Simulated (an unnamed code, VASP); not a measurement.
# HC6 in VASP and in the unnamed code

File INCAR:

```
PREC     = Accurate       # precision mode
ENCUT    = 520            # plane-wave cutoff, eV
EDIFF    = 1E-7           # SCF threshold, eV
ISMEAR   = 0              # smearing method
SIGMA    = 0.1            # smearing width, eV
LREAL    = False          # projectors in reciprocal space
LASPH    = True           # aspherical terms in the spheres
NELM     = 80             # most SCF steps
ALGO     = Normal         # electronic algorithm
ISIF     = 2              # what is computed and relaxed
LWAVE    = False          # write WAVECAR
LCHARG   = False          # write CHGCAR
LDIPOL   = True         
IDIPOL   = 3            
DIPOL    = 0.5 0.5 0.305
NBANDS   = 38             # bands
```

Contents of KPOINTS:

```
regular mesh
0
Gamma
  6 3 1
```

File POSCAR:

```
HC6
1.0
    4.8895256614      0.0000000000      0.0000000000
   -1.2223814153      8.7849592876      0.0000000000
    0.0000000000      0.0000000000     22.7474729025
C H
12 2
Direct
    0.0193612757      0.0774451030      0.1758437088
    0.5193612758      0.0774451030      0.1758437088
    0.2742015947      0.0968063788      0.2059542860
    0.7742015947      0.0968063788      0.2059542860
    0.2838822326      0.1355289303      0.2661754406
    0.7838822326      0.1355289303      0.2661754406
    0.0386279421      0.1545151615      0.2955067254
    0.5386279421      0.1545151615      0.2955067254
    0.0488684834      0.1954807970      0.3583587359
    0.5488684834      0.1954807970      0.3583587359
    0.3031723044      0.2126952264      0.3845470194
    0.8031723044      0.2126952264      0.3845470194
    0.0488684834      0.1532015300      0.4465319267
    0.0488684834      0.2377600640      0.4465319267
```

Input for the unnamed code:

```yaml
crystal:
  lattice:
    - [4.8895256614, 0.0, 0.0]
    - [-1.2223814153, 8.7849592876, 0.0]
    - [0.0, 0.0, 22.7474729025]
  atoms:
    - { symbol: C, position: [0.0193612757, 0.077445103, 0.1758437088] }
    - { symbol: C, position: [0.5193612758, 0.077445103, 0.1758437088] }
    - { symbol: C, position: [0.2742015947, 0.0968063788, 0.205954286] }
    - { symbol: C, position: [0.7742015947, 0.0968063788, 0.205954286] }
    - { symbol: C, position: [0.2838822326, 0.1355289303, 0.2661754406] }
    - { symbol: C, position: [0.7838822326, 0.1355289303, 0.2661754406] }
    - { symbol: C, position: [0.0386279421, 0.1545151615, 0.2955067254] }
    - { symbol: C, position: [0.5386279421, 0.1545151615, 0.2955067254] }
    - { symbol: C, position: [0.0488684834, 0.195480797, 0.3583587359] }
    - { symbol: C, position: [0.5488684834, 0.195480797, 0.3583587359] }
    - { symbol: C, position: [0.3031723044, 0.2126952264, 0.3845470194] }
    - { symbol: C, position: [0.8031723044, 0.2126952264, 0.3845470194] }
    - { symbol: H, position: [0.0488684834, 0.15320153, 0.4465319267] }
    - { symbol: H, position: [0.0488684834, 0.237760064, 0.4465319267] }
basis:
  ecutwfc: 420
kpoints:
  mp_grid: { grid: [6, 3, 1] }
hamiltonian:
  xc: lda
scf:
  occupations: { method: gaussian, width: 0.1 }
output:
  forces: true
  eigenvalues: true
efield:
  axis: 3
  dipole_correction: true
  ramp_width: 0.04
```

Alike in both runs: task single point; functional LDA; k mesh 6 × 3 × 1; occupations gaussian, width 0.1 eV; no spin polarisation.

```csv
,VASP,unnamed code
version,VASP 6.6.1,unnamed code
potentials or method,"VASP PAW LDA potentials, release 64 (C, H)","scalar-relativistic, plane waves, PAW"
plane-wave cutoff (eV),520,420
valence electrons in the cell,50,50
```

```tsv
	VASP	unnamed code	unnamed code less VASP
gap on the k mesh at the Fermi level (eV)	0.04	0.03	0.000
least direct gap on the mesh (eV)	0.04	0.03	0.000
rms of the force components (eV/Å)	1.001	1.007	+0.0061
```

LDA's correlation is that of Perdew and Zunger in VASP and of Perdew and Wang (1992) in the unnamed code. Atom by atom the forces differ by 0.022 eV/Å (rms over components).

Time and hardware:

|  | VASP | unnamed code |
| --- | --- | --- |
| wall time | not given | 36 s |
| run on | 1 core | 1 thread |
| processor | Intel Xeon 8259CL | Arm Neoverse V2 |
| launch command | `mpirun -np 1 vasp_std > vasp.out` | `dft run input.yaml --threads 1 --pin off --max-ram 3072MiB --backend cpu --events-out ev --progress --plain --runs-dir out` |

Each run was timed once on a shared host, so it is rough. A time includes anything else that the run computed. The unnamed code was a development build.
